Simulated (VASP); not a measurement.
# Sb (P4/mbm) in VASP: a series of runs

The runs below take Sb through single point, relaxation of cell and atoms, with PBE.

Everything below comes from runs of VASP 6.6.1. Logs are shortened: lines on timing, memory, paths and dates and some standing lists are left out, and cuts for length are marked.

## 1. The cell of the first run

It takes space group P4/mbm (No. 127, tetragonal). The conventional cell has a = 10.262 Å, b = 10.262 Å, c = 3.060 Å, α = 90.00°, β = 90.00°, γ = 90.00°. Sb (site symmetry m) has 6 Sb at 3.05 to 3.31 Å within 4.0 Å. Sb (site symmetry mmm) has 6 Sb at 3.06 to 3.22 Å within 4.0 Å.

The cell was built from a structure type or drawn by symmetry, and may not be a known phase.

## 2. Single point, PBE

INCAR

```
PREC = Accurate
ENCUT = 500
EDIFF = 1E-6
ISMEAR = 0
SIGMA = 0.1
LREAL = False
LASPH = True
NELM = 120
ALGO = Normal
ISIF = 2
LWAVE = False
LCHARG = False
GGA = PE
NBANDS = 36
GGA_COMPAT = False
```

KPOINTS

```
Automatic mesh
0
Gamma
  2 2 6
```

POSCAR

```
Sb
1.0
   10.2615381087      0.0000000000      0.0000000000
    0.0000000000     10.2615381087      0.0000000000
    0.0000000000      0.0000000000      3.0596172260
Sb
10
Direct
    0.1958298125      0.9235847042      0.0000000000
    0.0764152958      0.1958298125      0.0000000000
    0.4235847042      0.6958298125      0.0000000000
    0.9235847042      0.8041701875      0.0000000000
    0.5764152958      0.3041701875      0.0000000000
    0.3041701875      0.4235847042      0.0000000000
    0.6958298125      0.5764152958      0.0000000000
    0.8041701875      0.0764152958      0.0000000000
    0.0000000000      0.5000000000      0.0000000000
    0.5000000000      0.0000000000      0.0000000000
```

Potentials or basis: VASP PAW PBE potentials, release 64 (Sb).

Started as:

```sh
$ cat potpaw_PBE.64/Sb/POTCAR > POTCAR
$ mpirun -np 1 vasp_std > vasp.out
```

OUTCAR:

```text
PREC = Accurate
   ENCUT = 500
   EDIFF = 1E-6
   ISMEAR = 0
   LREAL = False
   LASPH = True
   NELM = 120
   ISIF = 2
   GGA = PE

 ion  position               nearest neighbor table
   1  0.196  0.924  0.000-   2 3.05   4 3.05  10 3.22   3 3.31
   2  0.076  0.196  0.000-   1 3.05   8 3.05   9 3.22   6 3.31
   3  0.424  0.696  0.000-   6 3.05   7 3.05  10 3.22   1 3.31
   4  0.924  0.804  0.000-   1 3.05   8 3.05   9 3.22   7 3.31
   5  0.576  0.304  0.000-   6 3.05   7 3.05  10 3.22   8 3.31
   6  0.304  0.424  0.000-   3 3.05   5 3.05   9 3.22   2 3.31
   7  0.696  0.576  0.000-   3 3.05   5 3.05   9 3.22   4 3.31
   8  0.804  0.076  0.000-   2 3.05   4 3.05  10 3.22   5 3.31
   9  0.000  0.500  0.000-   2 3.22   4 3.22   6 3.22   7 3.22
  10  0.500  0.000  0.000-   1 3.22   3 3.22   5 3.22   8 3.22

  LATTYP: Found a simple tetragonal cell.
 ALAT       =    10.2615381087
 C/A-ratio  =     0.2981636080

  Lattice vectors:

 A1 = (  10.2615381087,   0.0000000000,   0.0000000000)
 A2 = (   0.0000000000,  10.2615381087,   0.0000000000)
 A3 = (   0.0000000000,   0.0000000000,   3.0596172260)

Analysis of symmetry for initial positions (statically):
=====================================================================
 Subroutine PRICEL returns:
 Original cell was already a primitive cell.

 Routine SETGRP: Setting up the symmetry group for a
 simple tetragonal supercell.

 Subroutine GETGRP returns: Found 16 space group operations
 (whereof  8 operations were pure point group operations)
 out of a pool of 16 trial point group operations.

The static configuration has the point symmetry C_4h.
 The point group associated with its full space group is D_4h.

Analysis of symmetry for dynamics (positions and initial velocities):
=====================================================================
 Subroutine PRICEL returns:
 Original cell was already a primitive cell.

 Routine SETGRP: Setting up the symmetry group for a
 simple tetragonal supercell.

 Subroutine GETGRP returns: Found 16 space group operations
 (whereof  8 operations were pure point group operations)
 out of a pool of 16 trial point group operations.

The dynamic configuration has the point symmetry C_4h.
 The point group associated with its full space group is D_4h.

 Subroutine INISYM returns: Found 16 space group operations
 (whereof  8 operations are pure point group operations),
 and found     1 'primitive' translations

----------------------------------------------------------------------------------------

                                     Primitive cell

  volume of cell :     322.1751

  direct lattice vectors                    reciprocal lattice vectors
    10.261538109  0.000000000  0.000000000     0.097451278  0.000000000  0.000000000
     0.000000000 10.261538109  0.000000000     0.000000000  0.097451278  0.000000000
     0.000000000  0.000000000  3.059617226     0.000000000  0.000000000  0.326838270

  length of vectors
    10.261538109 10.261538109  3.059617226     0.097451278  0.097451278  0.326838270

  position of ions in fractional coordinates (direct lattice)
     0.195829813  0.923584704  0.000000000
     0.076415296  0.195829813  0.000000000
     0.423584704  0.695829813  0.000000000
     0.923584704  0.804170187  0.000000000
     0.576415296  0.304170187  0.000000000
     0.304170187  0.423584704  0.000000000
     0.695829813  0.576415296  0.000000000
     0.804170187  0.076415296  0.000000000
     0.000000000  0.500000000  0.000000000
     0.500000000  0.000000000  0.000000000

  ion indices of the primitive-cell ions
   primitive index   ion index
                 1           1
                 2           2
                 3           3
                 4           4
                 5           5
                 6           6
                 7           7
                 8           8
                 9           9
                10          10

----------------------------------------------------------------------------------------

 KPOINTS: Automatic mesh

Automatic generation of k-mesh.
 Grid dimensions read from file:
 generate k-points for:    2    2    6

 Generating k-lattice:

  Cartesian coordinates                     Fractional coordinates (reciprocal lattice)
     0.048725639  0.000000000  0.000000000     0.500000000  0.000000000  0.000000000
     0.000000000  0.048725639  0.000000000     0.000000000  0.500000000  0.000000000
     0.000000000  0.000000000  0.054473045     0.000000000  0.000000000  0.166666667

  Length of vectors
     0.048725639  0.048725639  0.054473045

  Shift w.r.t. Gamma in fractional coordinates (k-lattice)
     0.000000000  0.000000000  0.000000000

 Subroutine IBZKPT returns following result:
 ===========================================

 Found     12 irreducible k-points:

 Following reciprocal coordinates:
            Coordinates               Weight
  0.000000  0.000000  0.000000      1.000000
  0.500000  0.000000  0.000000      2.000000
  0.500000  0.500000  0.000000      1.000000
  0.000000  0.000000  0.166667      2.000000
  0.500000  0.000000  0.166667      4.000000
  0.500000  0.500000  0.166667      2.000000
  0.000000  0.000000  0.333333      2.000000
  0.500000  0.000000  0.333333      4.000000
  0.500000  0.500000  0.333333      2.000000
  0.000000  0.000000  0.500000      1.000000
  0.500000  0.000000  0.500000      2.000000
  0.500000  0.500000  0.500000      1.000000
   k-points           NKPTS =     12   k-points in BZ     NKDIM =     12   number of bands    NBANDS=     36
   number of dos      NEDOS =    301   number of ions     NIONS =     10
   total plane-waves  NPLWV = 153600
   dimension x,y,z NGX =    80 NGY =   80 NGZ =   24
   dimension x,y,z NGXF=   160 NGYF=  160 NGZF=   48
   ions per type =              10
   NGX,Y,Z   is equivalent  to a cutoff of  12.96, 12.96, 13.04 a.u.
   NGXF,Y,Z  is equivalent  to a cutoff of  25.92, 25.92, 26.08 a.u.
 SYSTEM =  unknown system
   PREC   = accura    normal or accurate (medium, high low for compatibility)
   ISTART =      0    job   : 0-new  1-cont  2-samecut
   ICHARG =      2    charge: 1-file 2-atom 10-const
   ISPIN  =      1    spin polarized calculation?
   LNONCOLLINEAR =      F non collinear calculations
   LSORBIT =      F    spin-orbit coupling
   LASPH  =      T    aspherical Exc in radial PAW
   ENCUT  =  500.0 eV  36.75 Ry    6.06 a.u.  18.71 18.71  5.58*2*pi/ulx,y,z
   NELM   =    120;   NELMIN=  2; NELMDL= -5     # of ELM steps
   EDIFF  = 0.1E-05   stopping-criterion for ELM
   LREAL  =      F    real-space projection
   EDIFFG = 0.1E-04   stopping-criterion for IOM
   NSW    =      0    number of steps for IOM
   IBRION =     -1    ionic relax: 0-MD 1-quasi-New 2-CG
   NFREE  =      0    steps in history (QN), initial steepest desc. (CG)
   ISIF   =      2    stress and relaxation
   ISYM   =      2    0-nonsym 1-usesym 2-fastsym
   POTIM  = 0.5000    time-step for ionic-motion
   TEBEG  =    0.0;   TEEND  =   0.0 temperature during run
   PSTRESS=    0.0 pullay stress
   NELECT =      50.0000    total number of electrons
   NUPDOWN=      -1.0000    fix difference up-down
   EMIN   =  10.00;   EMAX   =-10.00  energy-range for DOS
   EFERMI =   0.00;   METHOD = LEGACY
   ISMEAR =     0;   SIGMA  =   0.10  broadening in eV -4-tet -1-fermi 0-gaus
   EFERMI_NEDOS =   21; number of points for ismear=-14 and -15
   IALGO  =     38    algorithm
   IMIX   =      4    mixing-type and parameters
     AMIX     =   0.40;   BMIX     =  1.00
     AMIX_MAG =   1.60;   BMIX_MAG =  1.00
  volume/ion in A,a.u.               =      32.22       217.41
  Fermi-wavevector in a.u.,A,eV,Ry     =   0.879767  1.662518 10.530764  0.773989
  Thomas-Fermi vector in A             =   2.000035
   LORBIT       =      0    0 simple, 1 ext, 2 COOP (PROOUT), +10 PAW based schemes
   GGA     = PE    functional components
   LHFCALC =     F    Hartree Fock is set to
   AEXX    =    0.0000 exact exchange contribution
   IVDW    =     0    specifies the selected vdW correction
   LEPSILON=     F    determine dielectric tensor
   LRPA    =     F    only Hartree local field effects (RPA)
 non-spin polarized calculation
 Gauss-broadening in eV      SIGMA  =   0.10
  energy-cutoff  :      500.00
  volume of cell :      322.18
 maximum number of plane-waves:      8255
 NGX is ok and might be reduce to    80
   NGX = 37   NGY = 37   NGZ = 11

 number of electron      49.9999998 magnetization

 Free energy of the ion-electron system (eV)
  ---------------------------------------------------
  ext. energy  EPLUGINS =         0.00000000
  ---------------------------------------------------
  free energy    TOTEN  =       -40.15242009 eV

  energy without entropy =      -40.11628064  energy(sigma->0) =      -40.13435036

 E-fermi :   6.2034     XC(G=0):  -9.2029

 val. band max:        6.0767619035   @ k =   0.5000   0.0000   0.1667
 cond. band min:       6.2240041246   @ k =   0.0000   0.0000   0.3333
 fundamental gap:      0.1472422211
 Fermi energy:         6.2033658801

 k-point     1 :       0.0000    0.0000    0.0000
  band No.  band energies     occupation
      1      -5.9097      2.00000
      2      -5.1186      2.00000
      3      -4.6766      2.00000
      4      -4.5699      2.00000
      5      -4.5699      2.00000
      6      -3.7036      2.00000
[... 28 lines left out ...]
     35      11.3415      0.00000
     36      11.3416      0.00000

 k-point     2 :       0.5000    0.0000    0.0000
  band No.  band energies     occupation
      1      -5.6237      2.00000
      2      -5.6237      2.00000
      3      -4.6603      2.00000
      4      -4.6603      2.00000
      5      -4.1624      2.00000
      6      -4.1624      2.00000
[... 28 lines left out ...]
     35      11.2673      0.00000
     36      11.2673      0.00000

 k-point     3 :       0.5000    0.5000    0.0000
  band No.  band energies     occupation
      1      -5.4648      2.00000
      2      -5.4648      2.00000
      3      -5.1355      2.00000
      4      -5.1355      2.00000
      5      -3.6409      2.00000
      6      -3.6409      2.00000
[... 28 lines left out ...]
     35      10.9093      0.00000
     36      10.9093      0.00000

 k-point     4 :       0.0000    0.0000    0.1667
  band No.  band energies     occupation
      1      -5.4916      2.00000
      2      -4.7004      2.00000
      3      -4.2565      2.00000
      4      -4.1492      2.00000
      5      -4.1492      2.00000
      6      -3.2804      2.00000
[... 28 lines left out ...]
     35       8.9843      0.00000
     36       9.1076      0.00000

 k-point     5 :       0.5000    0.0000    0.1667
  band No.  band energies     occupation
      1      -5.2054      2.00000
      2      -5.2054      2.00000
      3      -4.2402      2.00000
      4      -4.2402      2.00000
      5      -3.7411      2.00000
      6      -3.7411      2.00000
[... 187 lines left out ...]
 k-point    10 :       0.0000    0.0000    0.5000
  band No.  band energies     occupation
      1      -3.3071      2.00000
      2      -2.5110      2.00000
      3      -2.0328      2.00000
      4      -1.9119      2.00000
      5      -1.9119      2.00000
      6      -0.9872      2.00000
[... 28 lines left out ...]
     35       9.5262      0.00000
     36       9.5919      0.00000

 k-point    11 :       0.5000    0.0000    0.5000
  band No.  band energies     occupation
      1      -3.0175      2.00000
      2      -3.0175      2.00000
      3      -2.0137      2.00000
      4      -2.0137      2.00000
      5      -1.4898      2.00000
      6      -1.4898      2.00000
[... 28 lines left out ...]
     35       9.0885      0.00000
     36       9.0885      0.00000

 k-point    12 :       0.5000    0.5000    0.5000
  band No.  band energies     occupation
      1      -2.8609      2.00000
      2      -2.8609      2.00000
      3      -2.5013      2.00000
      4      -2.5013      2.00000
      5      -0.9112      2.00000
      6      -0.9112      2.00000
[... 28 lines left out ...]
     35       9.0796      0.00000
     36       9.0796      0.00000

------------------------ aborting loop because EDIFF is reached ----------------------------------------

  FORCE on cell =-STRESS in cart. coord.  units (eV):
  Direction    XX          YY          ZZ          XY          YZ          ZX
  --------------------------------------------------------------------------------------
  -------------------------------------------------------------------------------------
  Total        0.6566210      0.6566210     -0.6503917      0.0000000      0.0000000      0.0000000
  in kB        3.2653770      3.2653770     -3.2343985      0.0000000      0.0000000      0.0000000
  external PRESSURE =       1.0987852 kB  Pullay stress =       0.0000000 kB

 VOLUME and BASIS-vectors are now :
 -----------------------------------------------------------------------------
  energy-cutoff  :      500.00
  volume of cell :      322.18
      direct lattice vectors                 reciprocal lattice vectors
    10.261538109  0.000000000  0.000000000     0.097451278  0.000000000  0.000000000
     0.000000000 10.261538109  0.000000000     0.000000000  0.097451278  0.000000000
     0.000000000  0.000000000  3.059617226     0.000000000  0.000000000  0.326838270

 POSITION                                       TOTAL-FORCE (eV/Angst)
 -----------------------------------------------------------------------------------
      2.00952      9.47740      0.00000        -0.007114      0.016747     -0.000000
      0.78414      2.00952      0.00000        -0.016747     -0.007114      0.000000
      4.34663      7.14028      0.00000         0.016747     -0.007114      0.000000
      9.47740      8.25202      0.00000         0.016747      0.007114      0.000000
      5.91491      3.12125      0.00000        -0.016747      0.007114      0.000000
      3.12125      4.34663      0.00000         0.007114      0.016747     -0.000000
      7.14028      5.91491      0.00000        -0.007114     -0.016747     -0.000000
      8.25202      0.78414      0.00000         0.007114     -0.016747      0.000000
      0.00000      5.13077      0.00000        -0.000000      0.000000      0.000000
      5.13077      0.00000      0.00000        -0.000000      0.000000      0.000000
 -----------------------------------------------------------------------------------
    total drift:                               -0.000000     -0.000000      0.000000

  FREE ENERGIE OF THE ION-ELECTRON SYSTEM (eV)
  ---------------------------------------------------
  free  energy   TOTEN  =       -40.1524200871 eV

  energy  without entropy=      -40.1162806381  energy(sigma->0) =      -40.13435036
```

Run time: 3.6 min. Hardware: 1 thread of Intel Xeon 8259CL, shared host; peak memory 0.43 GiB.

What came out:

| Property | Result |
| --- | --- |
| Free energy | -40.1524 eV |
| Pressure | 0.1 GPa |
| Largest force | 0.018 eV/Å |
| Band gap on the k mesh | zero (bands 25 and 26 overlap by 3.47 eV) |

Forces on the atoms (eV/Å):
```
Sb  -0.007  0.017  0.000
Sb  -0.017 -0.007  0.000
Sb   0.017 -0.007  0.000
Sb   0.017  0.007  0.000
Sb  -0.017  0.007  0.000
Sb   0.007  0.017  0.000
Sb  -0.007 -0.017  0.000
Sb   0.007 -0.017  0.000
Sb   0.000  0.000  0.000
Sb   0.000  0.000  0.000
```

Stress tensor (GPa, compression positive):
```
 0.33  0.00  0.00
 0.00  0.33  0.00
 0.00  0.00 -0.32
```

Caveat: spin-orbit coupling is left out, which moves the levels of the heavy elements.

## 3. Relaxation of cell and atoms, PBE

This run uses another cell than the first one, of 27.14 Å³/atom.

INCAR

```
ALGO = Normal
EDIFF = 1E-7
EDIFFG = -0.04
ENCUT = 500
GGA = PE
GGA_COMPAT = False
IBRION = 2
ISIF = 3
ISMEAR = 0
LASPH = True
LCHARG = False
LREAL = False
LWAVE = False
NELM = 120
NELMIN = 4
NSW = 90
PREC = Accurate
SIGMA = 0.1
```

KPOINTS

```
k-points
0
Gamma
  2 2 6
```

POSCAR

```
Sb
1.0
    9.5364568800      0.0000000000      0.0000000000
    0.0000000000      9.5364568800      0.0000000000
    0.0000000000      0.0000000000      2.9838452200
Sb
10
Direct
    0.2079447100      0.9242209000      0.0000000000
    0.0757791000      0.2079447100      0.0000000000
    0.4242209000      0.7079447100      0.0000000000
    0.9242209000      0.7920552900      0.0000000000
    0.5757791000      0.2920552900      0.0000000000
    0.2920552900      0.4242209000      0.0000000000
    0.7079447100      0.5757791000      0.0000000000
    0.7920552900      0.0757791000      0.0000000000
    0.0000000000      0.5000000000      0.0000000000
    0.5000000000      0.0000000000      0.0000000000
```

Potentials or basis: VASP PAW PBE potentials, release 64 (Sb).

Started as:

```sh
$ cat potpaw_PBE.64/Sb/POTCAR > POTCAR
$ mpirun -np 1 vasp_std > vasp.out
```

Run time: 30 min. Hardware: 1 thread of Intel Xeon 8259CL, shared host; peak memory 0.38 GiB.

The run converged. Its results:

```yaml
Free_energy: -40.1547 eV
Relaxed_volume: 32.39 Å³/atom
Relaxed_cell: a = 10.297 Å, b = 10.297 Å, c = 3.055 Å, α = 90.00°, β = 90.00°, γ = 90.00°
Space_group_after_relaxing_to_0.1_Å: P4/mbm (No. 127)
Energy_gained_by_relaxing: 225.4 meV/atom
Ionic_steps: 16
Pressure_after_relaxing: -0.1 GPa
Largest_force_after_relaxing: 0.025 eV/Å
Band_gap_on_the_k_mesh: zero (bands 25 and 26 overlap by 3.39 eV)
```

Forces on the atoms (eV/Å):
```
Sb  -0.011  0.022  0.000
Sb  -0.022 -0.011  0.000
Sb   0.022 -0.011  0.000
Sb   0.022  0.011  0.000
Sb  -0.022  0.011  0.000
Sb   0.011  0.022  0.000
Sb  -0.011 -0.022  0.000
Sb   0.011 -0.022  0.000
Sb   0.000  0.000  0.000
Sb   0.000  0.000  0.000
```

The path:
| step | energy change (eV) | largest force (eV/Å) | pressure (GPa) | volume (Å³) |
| --- | --- | --- | --- | --- |
| 1 | 0.0000 | 0.8453 | 13.12 | 271.36 |
| 2 | -1.4208 | 0.0598 | -4.78 | 368.13 |
| 3 | -2.0991 | 0.1653 | -0.38 | 327.24 |
| 4 | -2.0990 | 0.1728 | -0.21 | 326.05 |
| 5 | -2.1502 | 0.1947 | -0.09 | 324.76 |
| 6 | -2.1503 | 0.1931 | -0.09 | 324.82 |
| 7 | -2.1654 | 0.1960 | -0.02 | 323.85 |
| 8 | -2.2070 | 0.1831 | 0.26 | 320.95 |
| 9 | -2.2196 | 0.0838 | 1.31 | 315.21 |
| 10 | -2.2317 | 0.1095 | 0.66 | 318.23 |
| 11 | -2.2337 | 0.0515 | 0.88 | 317.09 |
| 12 | -2.2409 | 0.0186 | 0.76 | 318.05 |
| 13 | -2.2471 | 0.0887 | 0.46 | 320.90 |
| 14 | -2.2477 | 0.0650 | 0.52 | 320.27 |
| 15 | -2.2519 | 0.0396 | 0.33 | 321.42 |
| 16 | -2.2543 | 0.0246 | -0.09 | 323.95 |

Final structure:
```
Sb
1.0
    10.29714    0.00000    0.00000
     0.00000   10.29714    0.00000
     0.00000    0.00000    3.05523
Sb
10
Direct
  0.19574 0.92447 0.00000
  0.07553 0.19574 0.00000
  0.42447 0.69574 0.00000
  0.92447 0.80426 0.00000
  0.57553 0.30426 0.00000
  0.30426 0.42447 0.00000
  0.69574 0.57553 0.00000
  0.80426 0.07553 0.00000
  0.00000 0.50000 0.00000
  0.50000 0.00000 0.00000
```

Levels at points of the mesh, in eV from the Fermi level:
| k point | band 21 | band 22 | band 23 | band 24 | band 25 | band 26 | band 27 | band 28 | band 29 | band 30 |
| --- | --- | --- | --- | --- | --- | --- | --- | --- | --- | --- |
| (0.00, 0.00, 0.00) | 0.15 | 0.15 | 0.40 | 0.94 | 1.99 | 1.99 | 2.27 | 2.51 | 3.00 | 3.00 |
| (0.50, 0.00, 0.00) | -0.54 | -0.54 | 0.06 | 0.06 | 2.20 | 2.20 | 2.36 | 2.36 | 3.53 | 3.53 |
| (0.50, 0.50, 0.00) | -0.56 | -0.56 | -0.30 | -0.30 | 1.53 | 1.53 | 1.99 | 1.99 | 4.23 | 4.23 |
| (0.00, 0.00, 0.50) | -2.22 | -2.22 | -2.12 | -1.65 | -1.13 | -0.86 | -0.86 | -0.26 | 0.26 | 0.26 |
| (0.50, 0.00, 0.50) | -2.46 | -2.46 | -1.74 | -1.74 | -0.87 | -0.87 | -0.17 | -0.17 | 0.78 | 0.78 |
| (0.50, 0.50, 0.50) | -2.42 | -2.42 | -1.92 | -1.92 | -1.18 | -1.18 | 0.53 | 0.53 | 0.96 | 0.96 |

Caveat: the volume moved by over 15 % at a fixed basis, so the end points are rough; spin-orbit coupling is left out, which moves the levels of the heavy elements.
